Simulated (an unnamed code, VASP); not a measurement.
# La2LuN3 in VASP and in the unnamed code

Contents of INCAR:

```
SYSTEM = La2LuN3
PREC = Accurate
ENCUT = 600
EDIFF = 1E-7
ISMEAR = 0
SIGMA = 0.1
LREAL = .False.
LASPH = .True.
NELM = 100
ALGO = Normal
ISIF = 3
LWAVE = .False.
LCHARG = .False.
GGA = PE
IBRION = 2
NSW = 90
EDIFFG = -0.04
```

KPOINTS

```
Automatic mesh
0
Gamma
  6 6 2
  0 0 0
```

The input POSCAR:

```
La2LuN3
1.0
    3.6761604400      0.0000000000      0.0000000000
   -1.8380802200      3.1836483300      0.0000000000
    0.0000000000      0.0000000000      9.0086216000
La Lu N
2 1 3
Direct
    0.3333333300      0.6666666700      0.6610567600
    0.6666666700      0.3333333300      0.3389432400
    0.0000000000      0.0000000000      0.0000000000
    0.0000000000      0.0000000000      0.5000000000
    0.3333333300      0.6666666700      0.1780929900
    0.6666666700      0.3333333300      0.8219070100
```

Input for the unnamed code:

```yaml
crystal:
  lattice:
    - [3.67616044, 0.0, 0.0]
    - [-1.83808022, 3.18364833, 0.0]
    - [0.0, 0.0, 9.0086216]
  atoms:
    - { symbol: La, position: [0.33333333, 0.66666667, 0.66105676] }
    - { symbol: La, position: [0.66666667, 0.33333333, 0.33894324] }
    - { symbol: Lu, position: [0.0, 0.0, 0.0] }
    - { symbol: "N", position: [0.0, 0.0, 0.5] }
    - { symbol: "N", position: [0.33333333, 0.66666667, 0.17809299] }
    - { symbol: "N", position: [0.66666667, 0.33333333, 0.82190701] }
basis:
  ecutwfc: 420
kpoints:
  mp_grid: { grid: [6, 6, 2] }
hamiltonian:
  xc: pbe
scf:
  occupations: { method: gaussian, width: 0.1 }
  lower_state_search: "off"
output:
  forces: true
  stress: true
  eigenvalues: true
relax:
  adjacent_minimum: "off"
  f_tol: 0.04
  max_steps: 70
  cell: { stress_tol: 0.4 }
```

Change from the starting cell: species swapped into the Na3BrCl2 type (P-3m1, No. 164).

Alike in both runs: task relaxation of cell and atoms; functional PBE; k mesh 6 × 6 × 2; occupations gaussian, width 0.1 eV; no spin polarisation.

```csv
,VASP,unnamed code
version,VASP 6.6.1,unnamed code
potentials or method,"VASP PAW PBE potentials, release 64 (La, Lu, N)","scalar-relativistic, plane waves, PAW"
plane-wave cutoff (eV),600,420
valence electrons in the cell,62,62
```

|  | VASP | unnamed code | unnamed code less VASP |
| --- | --- | --- | --- |
| gap on the k mesh at the Fermi level, each at its own relaxed structure (eV) | 0.24 | 0.24 | +0.001 |
| relaxed volume (Å³/atom) | 16.89 | 16.91 | +0.026 |
| relaxed length of the cell vector where the two differ most in proportion (Å) | 3.618 | 3.621 | +0.0030 |

Neither program's run includes spin-orbit coupling.

Time and hardware:

|  | VASP | unnamed code |
| --- | --- | --- |
| wall time | not given | 68 s |
| run on | 1 core | 1 thread |
| processor | AMD EPYC 7R32 (Zen 2) | Arm Neoverse N1 |
| launch command | `mpirun -np 1 vasp_std > vasp.out` | `dft run input.yaml --threads 1 --pin off --max-ram 2560MiB --backend cpu --events-out ev --progress --plain --runs-dir out` |

Each time is that of a single run on a shared host, so it is rough. The unnamed code's time covers its whole relaxation, of 6 steps. The unnamed code was a development build. These times show the scale of the cost.
